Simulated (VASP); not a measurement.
# OsBrCl in VASP: further runs

Aim: see how the results for OsBrCl move with the level of theory and the settings. Levels: PBE, PBEsol, LDA. Tasks: relaxation of cell and atoms.

Program: VASP 6.6.1. These are calculated values, not measurements. Logs are shortened: lines on timing, memory, paths and dates and some standing lists are left out, and cuts for length are marked.

## Step 1: The cell of the first run

The cell holds a slab with vacuum, 3 atoms: a = 3.757 Å, b = 3.757 Å, c = 18.000 Å, α = 90.00°, β = 90.00°, γ = 120.00°.

## Step 2: Relaxation of cell and atoms, PBE

File INCAR:

```
SYSTEM = OsBrCl
PREC     = Accurate       ! precision mode
ENCUT    = 500            ! plane-wave cutoff, eV
EDIFF    = 1E-7           ! SCF threshold, eV
ISMEAR   = -1             ! smearing method
SIGMA    = 0.02           ! smearing width, eV
LREAL    = .False.        ! projectors in reciprocal space
LASPH    = .True.         ! aspherical terms in the spheres
NELM     = 120            ! most SCF steps
ALGO     = Normal         ! electronic algorithm
ISIF     = 3              ! what is computed and relaxed
LWAVE    = .False.        ! write WAVECAR
LCHARG   = .False.        ! write CHGCAR
LDIPOL   = .True.       
IDIPOL   = 3            
DIPOL    = 0.5 0.5 0.500
GGA      = PE             ! functional
IBRION   = 2              ! ionic algorithm
NSW      = 80             ! ionic steps
EDIFFG   = -0.005         ! ionic threshold
GGA_COMPAT= .False.      
NELMIN   = 4            
NELMDL   = -8           
LATTICE_CONSTRAINTS= .TRUE. .TRUE. .FALSE.
```

File KPOINTS:

```
regular mesh
0
Gamma
  12 12 1
  0 0 0
```

File POSCAR:

```
OsBrCl
1.0
    3.7568684400      0.0000000000      0.0000000000
   -1.8784342200      3.2535435077      0.0000000000
    0.0000000000      0.0000000000     18.0000000000
Os Cl Br
1 1 1
Direct
    0.0000000000      0.0000000000      0.5000000000
    0.3333333333      0.6666666667      0.5848088063
    0.6666666667      0.3333333333      0.4151911937
```

Potentials or basis: VASP PAW PBE potentials, release 64 (Os, Cl, Br).

On the command line:

```console
> cat potpaw_PBE.64/Os/POTCAR potpaw_PBE.64/Cl/POTCAR potpaw_PBE.64/Br/POTCAR > POTCAR
> mpirun -np 1 vasp_std > vasp.out
```

OUTCAR:

```text
SYSTEM = OsBrCl
   PREC = Accurate
   ENCUT = 500
   EDIFF = 1E-7
   ISMEAR = -1
   LREAL = .False.
   LASPH = .True.
   NELM = 120
   ISIF = 3
   GGA = PE
   IBRION = 2
   NSW = 80
   EDIFFG = -0.005
   NELMIN = 4
   NELMDL = -8

 ion  position               nearest neighbor table
   1  0.000  0.000  0.500-   2 2.65   3 2.65   2 2.65   3 2.65   3 2.65   2 2.65
   2  0.333  0.667  0.585-   1 2.65   1 2.65   1 2.65
   3  0.667  0.333  0.415-   1 2.65   1 2.65   1 2.65

  LATTYP: Found a hexagonal cell.
 ALAT       =     3.7568684400
 C/A-ratio  =     4.7912244699

  Lattice vectors:

 A1 = (   3.7568684400,   0.0000000000,   0.0000000000)
 A2 = (  -1.8784342200,   3.2535435077,   0.0000000000)
 A3 = (   0.0000000000,   0.0000000000,  18.0000000000)

Analysis of symmetry for initial positions (statically):
=====================================================================
 Subroutine PRICEL returns:
 Original cell was already a primitive cell.

 Routine SETGRP: Setting up the symmetry group for a
 hexagonal supercell.

 Subroutine GETGRP returns: Found  6 space group operations
 (whereof  6 operations were pure point group operations)
 out of a pool of 24 trial point group operations.

The static configuration has the point symmetry C_3v.

Analysis of symmetry for dynamics (positions and initial velocities):
=====================================================================
 Subroutine PRICEL returns:
 Original cell was already a primitive cell.

 Routine SETGRP: Setting up the symmetry group for a
 hexagonal supercell.

 Subroutine GETGRP returns: Found  6 space group operations
 (whereof  6 operations were pure point group operations)
 out of a pool of 24 trial point group operations.

The dynamic configuration has the point symmetry C_3v.

 Subroutine INISYM returns: Found  6 space group operations
 (whereof  6 operations are pure point group operations),
 and found     1 'primitive' translations

----------------------------------------------------------------------------------------

                                     Primitive cell

  volume of cell :     220.0164

  direct lattice vectors                    reciprocal lattice vectors
     3.756868440  0.000000000  0.000000000     0.266179137  0.153678597  0.000000000
    -1.878434220  3.253543508  0.000000000     0.000000000  0.307357193  0.000000000
     0.000000000  0.000000000 18.000000000     0.000000000  0.000000000  0.055555556

  length of vectors
     3.756868440  3.756868440 18.000000000     0.307357193  0.307357193  0.055555556

  position of ions in fractional coordinates (direct lattice)
     0.000000000  0.000000000  0.500000000
     0.333333333  0.666666667  0.584808806
     0.666666667  0.333333333  0.415191194

  ion indices of the primitive-cell ions
   primitive index   ion index
                 1           1
                 2           2
                 3           3

----------------------------------------------------------------------------------------

 KPOINTS: regular mesh

Automatic generation of k-mesh.
 Grid dimensions read from file:
 generate k-points for:   12   12    1

 Generating k-lattice:

  Cartesian coordinates                     Fractional coordinates (reciprocal lattice)
     0.022181595  0.012806550  0.000000000     0.083333333  0.000000000  0.000000000
     0.000000000  0.025613099  0.000000000     0.000000000  0.083333333  0.000000000
     0.000000000  0.000000000  0.055555556     0.000000000  0.000000000  1.000000000

  Length of vectors
     0.025613099  0.025613099  0.055555556

  Shift w.r.t. Gamma in fractional coordinates (k-lattice)
     0.000000000  0.000000000  0.000000000

 Subroutine IBZKPT returns following result:
 ===========================================

 Found     19 irreducible k-points:

 Following reciprocal coordinates:
            Coordinates               Weight
  0.000000  0.000000  0.000000      1.000000
  0.083333  0.000000  0.000000      6.000000
  0.166667  0.000000  0.000000      6.000000
  0.250000  0.000000  0.000000      6.000000
[... 38 lines left out ...]
  FREE ENERGIE OF THE ION-ELECTRON SYSTEM (eV)
  ---------------------------------------------------
  free  energy   TOTEN  =       -13.5431533189 eV

  energy  without entropy=      -13.5431533188  energy(sigma->0) =      -13.54315332

[... ionic steps 4 to 15 ...]

--------------------------------------- Ionic step       16  -------------------------------------------

 number of electron      22.0000000 magnetization

------------------------ aborting loop because EDIFF is reached ----------------------------------------

  FORCE on cell =-STRESS in cart. coord.  units (eV):
  Direction    XX          YY          ZZ          XY          YZ          ZX
  --------------------------------------------------------------------------------------
  -------------------------------------------------------------------------------------
  Total        0.0156133      0.0156133     -0.0192852      0.0000000      0.0000000      0.0000000
  in kB        0.1140301      0.1140301     -0.1408479      0.0000000      0.0000000      0.0000000
  external PRESSURE =       0.0290708 kB  Pullay stress =       0.0000000 kB
[... 59 lines left out ...]
  energy  without entropy=      -13.8671055362  energy(sigma->0) =      -13.86710554

--------------------------------------- Ionic step       18  -------------------------------------------

 number of electron      22.0000000 magnetization

 dipolmoment           0.000000      0.000000      0.043602 electrons x Angstroem

 Free energy of the ion-electron system (eV)
  ---------------------------------------------------
  ext. energy  EPLUGINS =         0.00000000
  ---------------------------------------------------
  free energy    TOTEN  =       -13.86711340 eV

  energy without entropy =      -13.86711340  energy(sigma->0) =      -13.86711340

 E-fermi :  -1.3106     XC(G=0):  -3.4591

 val. band max:       -1.7838306123   @ k =   0.1667   0.0833   0.0000
 cond. band min:      -0.5125853963   @ k =   0.2500   0.0000   0.0000
 fundamental gap:      1.2712452160
 Fermi energy:        -1.3106084280

 k-point     1 :       0.0000    0.0000    0.0000
  band No.  band energies     occupation
      1     -19.4856      2.00000
      2     -18.2357      2.00000
      3      -8.4705      2.00000
      4      -8.1380      2.00000
      5      -8.1380      2.00000
      6      -5.4916      2.00000
      7      -5.4143      2.00000
      8      -5.4143      2.00000
      9      -3.1534      2.00000
     10      -3.1534      2.00000
     11      -2.1031      2.00000
     12       0.4566      0.00000
     13       0.4566      0.00000
     14       1.0985      0.00000
     15       2.2444      0.00000
[... 309 lines left out ...]
      1     -18.4729      2.00000
      2     -18.4706      2.00000
      3      -8.8058      2.00000
      4      -8.2578      2.00000
      5      -8.1534      2.00000
      6      -6.6249      2.00000
      7      -6.5739      2.00000
      8      -6.5320      2.00000
      9      -2.7555      2.00000
     10      -2.0957      2.00000
     11      -2.0316      2.00000
     12      -0.1945      0.00000
     13       0.0314      0.00000
     14       3.4540      0.00000
     15       5.1287      0.00000

------------------------ aborting loop because EDIFF is reached ----------------------------------------

 vacuum level on the upper side and lower side of the slab       (xc-potential included)         0.300        -0.329

  FORCE on cell =-STRESS in cart. coord.  units (eV):
  Direction    XX          YY          ZZ          XY          YZ          ZX
  --------------------------------------------------------------------------------------
  -------------------------------------------------------------------------------------
  Total        0.0005998      0.0005998     -0.0254748     -0.0000000      0.0000000      0.0000000
  in kB        0.0043793      0.0043793     -0.1860077     -0.0000000      0.0000000      0.0000000
  external PRESSURE =      -0.0590830 kB  Pullay stress =       0.0000000 kB

 VOLUME and BASIS-vectors are now :
 -----------------------------------------------------------------------------
  energy-cutoff  :      500.00
  volume of cell :      219.43
      direct lattice vectors                 reciprocal lattice vectors
     3.751834778 -0.000000000  0.000000000     0.266536257  0.153884780  0.000000000
    -1.875917389  3.249184229  0.000000000     0.000000000  0.307769560  0.000000000
     0.000000000  0.000000000 18.000000000     0.000000000  0.000000000  0.055555556
[... 9 lines left out ...]
  FREE ENERGIE OF THE ION-ELECTRON SYSTEM (eV)
  ---------------------------------------------------
  free  energy   TOTEN  =       -13.8671134033 eV

  energy  without entropy=      -13.8671134033  energy(sigma->0) =      -13.86711340

 reached required accuracy - stopping structural energy minimisation

 vacuum level on the upper side and lower side of the slab         3.008         2.361
```

Wall time 17 min (1 thread of Intel Xeon Platinum 8259CL at 2.50GHz (Skylake/Cascade Lake), shared host); peak memory 0.39 GiB.

Results:

```
Free energy                           : -13.8671 eV
Relaxed cell                          : a = 3.752 Å, b = 3.752 Å, c = 18.000 Å, α = 90.00°, β = 90.00°, γ = 120.00°
Space group after relaxing (to 0.1 Å) : P3m1 (No. 156)
Energy gained by relaxing             : 265.0 meV/atom
Ionic steps                           : 18
Band gap on the k mesh                : 1.27 eV
```

Step by step:
```
step  energy change (eV)  largest force (eV/Å)  pressure (GPa)  volume (Å³)
   1              0.0000                2.4331           -3.56       220.02
   2             -0.4490                0.6472            1.23       192.95
   3             -0.4710                1.0680            0.12       197.02
   4             -0.6199                0.6624            0.25       202.82
   5             -0.7308                0.9161            0.51       213.01
   6             -0.7609                0.4922           -1.05       224.86
   7             -0.7705                0.4854           -0.58       220.85
   8             -0.7940                0.1228           -0.05       219.00
   9             -0.7942                0.1129           -0.10       219.16
  10             -0.7945                0.0252            0.09       218.41
  11             -0.7947                0.0307            0.02       218.68
  12             -0.7949                0.0278           -0.01       219.16
  13             -0.7949                0.0298           -0.02       219.26
  14             -0.7949                0.0138           -0.01       219.32
  15             -0.7950                0.0072            0.00       219.36
  16             -0.7950                0.0055            0.00       219.37
  17             -0.7950                0.0061           -0.02       219.54
  18             -0.7950                0.0018           -0.01       219.43
```

Final structure:
```
Os Cl Br
1.0
     3.75183    0.00000    0.00000
    -1.87592    3.24918    0.00000
     0.00000    0.00000   18.00000
Os Cl Br
1 1 1
Direct
  0.00000 0.00000 0.50095
  0.33333 0.66667 0.56706
  0.66667 0.33333 0.43199
```

Caveat: the relaxation moved the vacuum too, so the length across it says nothing of the material; spin-orbit coupling is left out, which moves the levels of the heavy elements.

## Step 3: Relaxation of cell and atoms, PBEsol

This run uses another cell than the first one.

File INCAR:

```
SYSTEM = OsBrCl
PREC = Accurate
ENCUT = 500
EDIFF = 1E-7
ISMEAR = -1
SIGMA = 0.02
LREAL = .FALSE.
LASPH = .TRUE.
NELM = 120
ALGO = Normal
ISIF = 3
LWAVE = .FALSE.
LCHARG = .FALSE.
LDIPOL = .TRUE.
IDIPOL = 3
DIPOL = 0.5 0.5 0.301
GGA = PS
IBRION = 2
NSW = 80
EDIFFG = -0.005
GGA_COMPAT = .FALSE.
NELMIN = 4
NELMDL = -8
LATTICE_CONSTRAINTS = .TRUE. .TRUE. .FALSE.
```

File KPOINTS:

```
Automatic mesh
0
G
  12 12 1
  0 0 0
```

File POSCAR:

```
OsBrCl
1.0
    3.7495462297      0.0000000000      0.0000000000
   -1.8747731148      3.2472022876      0.0000000000
    0.0000000000      0.0000000000     29.9062340536
Os Cl Br
1 1 1
Direct
    0.0000000000      0.0000000000      0.3015519955
    0.3333333333      0.6666666667      0.3411622137
    0.6666666667      0.3333333333      0.2601075888
```

Potentials or basis: VASP PAW PBE potentials, release 64 (Os, Cl, Br).

On the command line:

```console
> cat potpaw_PBE.64/Os/POTCAR potpaw_PBE.64/Cl/POTCAR potpaw_PBE.64/Br/POTCAR > POTCAR
> mpirun -np 1 vasp_std > vasp.out
```

Run time: 15 min. Hardware: 1 thread of Intel Xeon Platinum 8259CL at 2.50GHz (Skylake/Cascade Lake), shared host; peak memory 0.54 GiB.

It converged, with:

```
Free energy                           : -15.2535 eV
Relaxed cell                          : a = 3.704 Å, b = 3.704 Å, c = 29.906 Å, α = 90.00°, β = 90.00°, γ = 120.00°
Space group after relaxing (to 0.1 Å) : P3m1 (No. 156)
Energy gained by relaxing             : 9.8 meV/atom
Ionic steps                           : 10
Largest force after relaxing          : 0.005 eV/Å
Band gap on the k mesh                : 1.26 eV (least direct gap 1.27 eV)
```

Forces in eV/Å, atoms in the order of the input:
```
Os   0.000  0.000  0.005
Cl   0.000  0.000 -0.005
Br   0.000  0.000  0.000
```

Step by step:
```tsv
step	energy change (eV)	largest force (eV/Å)	pressure (GPa)	volume (Å³)
1	0.0000	0.4595	-0.68	364.12
2	0.0134	0.6199	0.93	343.48
3	-0.0289	0.0761	-0.02	354.51
4	-0.0289	0.0712	0.00	354.32
5	-0.0293	0.0373	0.00	354.47
6	-0.0294	0.0227	0.00	354.62
7	-0.0295	0.0256	-0.02	355.15
8	-0.0295	0.0259	-0.02	355.19
9	-0.0295	0.0061	-0.01	355.23
10	-0.0295	0.0046	-0.01	355.24
```

Final structure:
```
CELL_PARAMETERS angstrom
3.70354 0.00000 0.00000
-1.85177 3.20736 0.00000
0.00000 0.00000 29.90623
ATOMIC_POSITIONS crystal
Os 0.00000 0.00000 0.30167
Cl 0.33333 0.66667 0.34058
Br 0.66667 0.33333 0.26058
```

Levels at points of the mesh, in eV from the valence-band top:
```csv
k point,band 7,band 8,band 9,band 10,band 11,band 12,band 13,band 14,band 15
"(0.00, 0.00, 0.00)",-3.68,-3.68,-1.53,-1.53,-0.35,2.35,2.35,2.97,4.00
"(0.50, 0.00, 0.00)",-5.02,-4.32,-1.39,-0.65,-0.61,2.19,2.28,4.40,4.91
```

Caveat: the relaxation moved the vacuum too, so the length across it says nothing of the material; the PAW data sets were made with another functional, which shifts forces and pressure a little; spin-orbit coupling is left out, which moves the levels of the heavy elements.

## Step 4: Relaxation of cell and atoms, LDA

This run uses another cell than the first one.

File INCAR:

```
PREC = Accurate
ENCUT = 500
EDIFF = 1E-7
ISMEAR = -1
SIGMA = 0.02
LREAL = False
LASPH = True
NELM = 120
ALGO = Normal
ISIF = 3
LWAVE = False
LCHARG = False
LDIPOL = True
IDIPOL = 3
DIPOL = 0.5 0.5 0.301
GGA = CA
IBRION = 2
NSW = 80
EDIFFG = -0.005
GGA_COMPAT = False
NELMIN = 4
NELMDL = -8
LATTICE_CONSTRAINTS = .TRUE. .TRUE. .FALSE.
```

File KPOINTS:

```
Automatic mesh
0
Gamma
  12 12 1
```

POSCAR is that of step 3.

Potentials or basis: VASP PAW LDA potentials, release 64 (Os, Cl, Br).

On the command line:

```console
> cat potpaw_LDA.64/Os/POTCAR potpaw_LDA.64/Cl/POTCAR potpaw_LDA.64/Br/POTCAR > POTCAR
> mpirun -np 1 vasp_std > vasp.out
```

Wall time 16 min (1 thread of Intel Xeon Platinum 8259CL at 2.50GHz (Skylake/Cascade Lake), shared host); peak memory 0.43 GiB.

Results (log left out):

```
Free energy                           : -16.2367 eV
Relaxed cell                          : a = 3.678 Å, b = 3.678 Å, c = 29.906 Å, α = 90.00°, β = 90.00°, γ = 120.00°
Space group after relaxing (to 0.1 Å) : P3m1 (No. 156)
Energy gained by relaxing             : 24.5 meV/atom
Ionic steps                           : 10
Band gap on the k mesh                : 1.21 eV (least direct gap 1.22 eV)
```

The path:
| step | energy change (eV) | largest force (eV/Å) | pressure (GPa) | volume (Å³) |
| --- | --- | --- | --- | --- |
| 1 | 0.0000 | 0.7113 | -1.08 | 364.12 |
| 2 | 0.0477 | 1.1348 | 1.69 | 331.79 |
| 3 | -0.0718 | 0.1347 | -0.03 | 349.36 |
| 4 | -0.0718 | 0.1360 | -0.01 | 349.07 |
| 5 | -0.0729 | 0.0653 | -0.01 | 349.28 |
| 6 | -0.0732 | 0.0411 | 0.00 | 349.44 |
| 7 | -0.0733 | 0.0347 | -0.02 | 349.99 |
| 8 | -0.0734 | 0.0288 | -0.03 | 350.49 |
| 9 | -0.0734 | 0.0103 | 0.00 | 350.36 |
| 10 | -0.0734 | 0.0011 | -0.01 | 350.40 |

Final structure:
```
Os Cl Br
1.0
     3.67818    0.00000    0.00000
    -1.83909    3.18540    0.00000
     0.00000    0.00000   29.90623
Os Cl Br
1 1 1
Direct
  0.00000 0.00000 0.30181
  0.33333 0.66667 0.34020
  0.66667 0.33333 0.26081
```

Levels at points of the mesh, in eV from the valence-band top:
```tsv
k point	band 7	band 8	band 9	band 10	band 11	band 12	band 13	band 14	band 15
(0.00, 0.00, 0.00)	-3.68	-3.68	-1.61	-1.61	-0.34	2.38	2.38	2.93	4.04
(0.50, 0.00, 0.00)	-5.06	-4.35	-1.44	-0.70	-0.66	2.21	2.29	4.39	4.85
```

Caveat: the relaxation moved the vacuum too, so the length across it says nothing of the material; spin-orbit coupling is left out, which moves the levels of the heavy elements.

## Step 5: Summary

```tsv
level	potentials or basis	cell	gap on the mesh (eV)	relaxed volume (Å³/atom)
PBE	VASP PAW PBE potentials, release 64 (Os, Cl, Br)	relaxed from a = 3.757, b = 3.757, c = 18.000 Å, angles 90.0, 90.0, 120.0°, 3 atoms, atomic positions A	1.27	73.14
PBEsol	VASP PAW PBE potentials, release 64 (Os, Cl, Br)	relaxed from a = 3.750, b = 3.750, c = 29.906 Å, angles 90.0, 90.0, 120.0°, 3 atoms, atomic positions B	1.26	118.41
LDA	VASP PAW LDA potentials, release 64 (Os, Cl, Br)	relaxed from a = 3.750, b = 3.750, c = 29.906 Å, angles 90.0, 90.0, 120.0°, 3 atoms, atomic positions B	1.21	116.80
```

Alike in all rows: task relaxation of cell and atoms; no spin polarisation; k mesh 12 × 12 × 1; cutoff (eV) 500; smearing fermi-dirac 0.02 eV.

Caveats: the relaxation moved the vacuum too, so the length across it says nothing of the material; spin-orbit coupling is left out, which moves the levels of the heavy elements; the PAW data sets were made with another functional, which shifts forces and pressure a little (at least some runs).

Total energies depend on the potentials used, so only differences within one code and one set of settings carry meaning.
